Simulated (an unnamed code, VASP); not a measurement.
**One calculation of Cs, two programs**

File INCAR:

```
PREC = Accurate ; ENCUT = 600
EDIFF = 1E-7 ; ISMEAR = -1
SIGMA = 0.08 ; LREAL = False
LASPH = True ; NELM = 80
ALGO = Normal ; ISIF = 3
LWAVE = False ; LCHARG = False
GGA = PE ; IBRION = 2
NSW = 60 ; EDIFFG = -0.005
```

The input KPOINTS:

```
Automatic mesh
0
Gamma
  6 6 6
```

POSCAR

```
Cs
1.0
    0.0000000000      5.2618628195      5.2618628195
    5.2618628195      0.0000000000      5.2618628195
    5.2618628195      5.2618628195      0.0000000000
Cs
2
Direct
   -0.1250000000     -0.1250000000     -0.1250000000
    0.1250000000      0.1250000000      0.1250000000
```

Input for the unnamed code:

```yaml
crystal:
  lattice:
    - [0.0, 5.2618628195, 5.2618628195]
    - [5.2618628195, 0.0, 5.2618628195]
    - [5.2618628195, 5.2618628195, 0.0]
  atoms:
    - { symbol: Cs, position: [-0.125, -0.125, -0.125] }
    - { symbol: Cs, position: [0.125, 0.125, 0.125] }
kpoints:
  mp_grid: { grid: [6, 6, 6] }
scf:
  occupations: { method: fermi_dirac, width: 0.08 }
hamiltonian:
  xc: pbe
  pseudopotentials: { kind: paw }
output:
  forces: true
  stress: true
relax:
  f_tol: 0.005
  max_steps: 40
  cell: {}
```

Alike in both runs: task relaxation of cell and atoms; functional PBE; k mesh 6 × 6 × 6; occupations fermi-dirac, width 0.08 eV; no spin polarisation.

|  | VASP | unnamed code |
| --- | --- | --- |
| version | VASP 6.6.1 | unnamed code |
| potentials or method | VASP PAW PBE potentials, release 64 (Cs_sv) | PAW with the unnamed code's default frozen-core files, scalar-relativistic |
| plane-wave cutoff (eV) | 600 | 420 |
| valence electrons in the cell | 18 | 18 |

|  | VASP | unnamed code | unnamed code less VASP |
| --- | --- | --- | --- |
| relaxed volume (Å³/atom) | 187.98 | 186.64 | -1.339 |
| relaxed cell length with the largest relative difference (Å) | 8.101 | 8.082 | -0.0193 |

Spin-orbit coupling is off throughout. Noted on VASP's run: the volume moved by over 15 %.

Run times:

|  | unnamed code | VASP |
| --- | --- | --- |
| wall time | 18 s | not given |
| run on | 1 thread | 1 core |
| processor | Intel Xeon Platinum 8375C (Ice Lake) | Intel Xeon 6975P-C (Granite Rapids) |
| launch command | `dft run input.yaml --threads 1 --pin off --max-ram 2048MiB --backend cpu --events-out ev --progress --plain --runs-dir out` | `mpirun -np 1 vasp_std > vasp.out` |

Each run was timed once on a shared host, so it is rough. The unnamed code's time covers its whole relaxation, of 6 steps. The unnamed code was a development build.
